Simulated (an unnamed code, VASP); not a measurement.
# One calculation of K2TaNbO6, two programs

Contents of POSCAR:

```
K2TaNbO6
1.0
    5.7196850000      0.0000000000      0.0000000000
    2.8598425000      4.9533925116      0.0000000000
    2.8598425000      1.6511308372      4.6701032465
K Ta Nb O
2 1 1 6
Direct
    0.2500000000      0.2500000000      0.2500000000
    0.7500000000      0.7500000000      0.7500000000
    0.5000000000      0.5000000000      0.5000000000
    0.0000000000      0.0000000000      0.0000000000
    0.7490300000      0.2509700000      0.2509700000
    0.2509700000      0.7490300000      0.7490300000
    0.2509700000      0.7490300000      0.2509700000
    0.7490300000      0.2509700000      0.7490300000
    0.2509700000      0.2509700000      0.7490300000
    0.7490300000      0.7490300000      0.2509700000
```

File INCAR.step1:

```
SYSTEM = K2TaNbO6
ALGO = Normal ; EDIFF = 1E-5
ENCUT = 660 ; GGA = PE
GGA_COMPAT = .False. ; ISMEAR = 0
LASPH = .True. ; LCHARG = .False.
LREAL = .False. ; LWAVE = .True.
NBANDS = 50 ; NELM = 120
PREC = Accurate ; SIGMA = 0.01
```

File INCAR.step2:

```
SYSTEM = K2TaNbO6
ALGO = Normal ; EDIFF = 1E-6
ENCUT = 660 ; GGA_COMPAT = .False.
ISIF = 2 ; ISMEAR = 0
ISTART = 1 ; LASPH = .True.
LCHARG = .False. ; LMIXTAU = .True.
LREAL = .False. ; LWAVE = .False.
METAGGA = R2SCAN ; NBANDS = 50
NELM = 120 ; PREC = Accurate
SIGMA = 0.01
```

File KPOINTS:

```
k-points
0
Gamma
  3 3 3
  0 0 0
```

Input for the unnamed code:

```yaml
crystal:
  lattice:
    a: 5.719685
    b: 5.719685
    c: 5.719685
    alpha: 60.0
    beta: 60.0
    gamma: 60.0
  atoms:
    - { symbol: K, position: [0.25, 0.25, 0.25] }
    - { symbol: K, position: [0.75, 0.75, 0.75] }
    - { symbol: Ta, position: [0.5, 0.5, 0.5] }
    - { symbol: Nb, position: [0.0, 0.0, 0.0] }
    - { symbol: O, position: [0.74903, 0.25097, 0.25097] }
    - { symbol: O, position: [0.25097, 0.74903, 0.74903] }
    - { symbol: O, position: [0.25097, 0.74903, 0.25097] }
    - { symbol: O, position: [0.74903, 0.25097, 0.74903] }
    - { symbol: O, position: [0.25097, 0.25097, 0.74903] }
    - { symbol: O, position: [0.74903, 0.74903, 0.25097] }
accuracy: high
kpoints:
  mp_grid:
    grid: [3, 3, 3]
hamiltonian:
  xc: r2scan
  pseudopotentials:
    kind: paw
    source: dft
scf:
  mixing:
    algorithm: anderson
    beta: 0.7
  occupations:
    method: fixed
output:
  write_potential_components: true
  eigenvalues: true
```

Alike in both runs: task single point; functional r2SCAN; k mesh 3 × 3 × 3; no spin polarisation.

|  | VASP | unnamed code |
| --- | --- | --- |
| version | VASP 6.6.1 | unnamed code |
| potentials or method | VASP PAW PBE potentials, release 64 (K_sv, Ta_pv, Nb_sv, O), cutoff 660 eV | plane waves |
| occupations | gaussian, width 0.01 eV | fixed |
| valence electrons in the cell | 78 | 94 |

The unnamed code gave:

```
gap on the k mesh at the Fermi level (eV) : 2.12
```

What did VASP give for the same quantities?

gap on the k mesh at the Fermi level (eV): 2.10.

VASP's potentials were made for PBE, not for r2SCAN. VASP's potentials hold 78 valence electrons a cell and the unnamed code's 94, so a difference there can come from the potentials and not from the codes.

The k mesh is coarse, so the values compare programs but aren't converged. Neither program's run includes spin-orbit coupling.
